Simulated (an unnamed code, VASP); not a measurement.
Al36H: VASP beside the unnamed code

```
CELL_PARAMETERS angstrom
5.62884 0.00000 0.00000
-2.81442 4.87472 0.00000
0.00000 0.00000 35.80736
ATOMIC_POSITIONS crystal
Al 0.16667 0.33333 0.11171
Al 0.16667 0.83333 0.11171
Al 0.66667 0.33333 0.11171
Al 0.66667 0.83333 0.11171
Al 0.00000 0.00000 0.17623
Al 0.00000 0.50000 0.17623
Al 0.50000 0.00000 0.17623
Al 0.50000 0.50000 0.17623
Al 0.33333 0.16667 0.24075
Al 0.33333 0.66667 0.24075
Al 0.83333 0.16667 0.24075
Al 0.83333 0.66667 0.24075
Al 0.00000 0.00000 0.30527
Al 0.00000 0.50000 0.30527
Al 0.50000 0.00000 0.30527
Al 0.50000 0.50000 0.30527
Al 0.16667 0.33333 0.36928
Al 0.16667 0.83333 0.36928
Al 0.66667 0.33333 0.36928
Al 0.66667 0.83333 0.36928
Al 0.00000 0.00000 0.43328
Al 0.00000 0.50000 0.43328
Al 0.50000 0.00000 0.43328
Al 0.50000 0.50000 0.43328
Al 0.33333 0.16667 0.49817
Al 0.33333 0.66667 0.49817
Al 0.83333 0.16667 0.49817
Al 0.83333 0.66667 0.49817
Al 0.00000 0.00000 0.56268
Al 0.00000 0.50000 0.56268
Al 0.50000 0.00000 0.56268
Al 0.50000 0.50000 0.56268
Al 0.16667 0.33333 0.62857
Al 0.16667 0.83333 0.62857
Al 0.66667 0.33333 0.62857
Al 0.66667 0.83333 0.62857
H 0.25000 0.50000 0.72073
```

Alike in both runs: task single point; functional PBE; dispersion D3(BJ); k mesh 6 × 6 × 1; occupations gaussian, width 0.1 eV; no spin polarisation.

|  | VASP | unnamed code |
| --- | --- | --- |
| version | VASP 6.6.1 | unnamed code |
| potentials or method | VASP PAW PBE potentials, release 64 (Al, H) | scalar-relativistic, plane waves, PAW |
| plane-wave cutoff (eV) | 520 | 420 |
| valence electrons in the cell | 109 | 109 |

|  | VASP | unnamed code | unnamed code less VASP |
| --- | --- | --- | --- |
| gap on the k mesh at the Fermi level (eV) | none | none | - |
| rms of the force components (eV/Å) | 0.094 | 0.094 | +0.0003 |
| work function, face that differs most (eV) | 4.07 | 4.07 | -0.001 |

Atom by atom the forces differ by 0.001 eV/Å (rms over components). A gap of «none» marks a metal or a gap that the smearing closes.

Run times:

|  | VASP | unnamed code |
| --- | --- | --- |
| wall time | not given | 60 s |
| run on | 1 core | 2 threads |
| processor | Intel Xeon 8259CL | Intel Xeon Platinum 8488C (Sapphire Rapids) |
| launch command | `mpirun -np 1 vasp_std > vasp.out` | `dft run input.yaml --threads 2 --pin off --max-ram 6144MiB --backend cpu --events-out ev --progress --plain --runs-dir out` |

Each time is that of a single run on a shared host, so it is rough. A time includes anything else that the run computed. The unnamed code was a development build. These times show the scale of the cost.
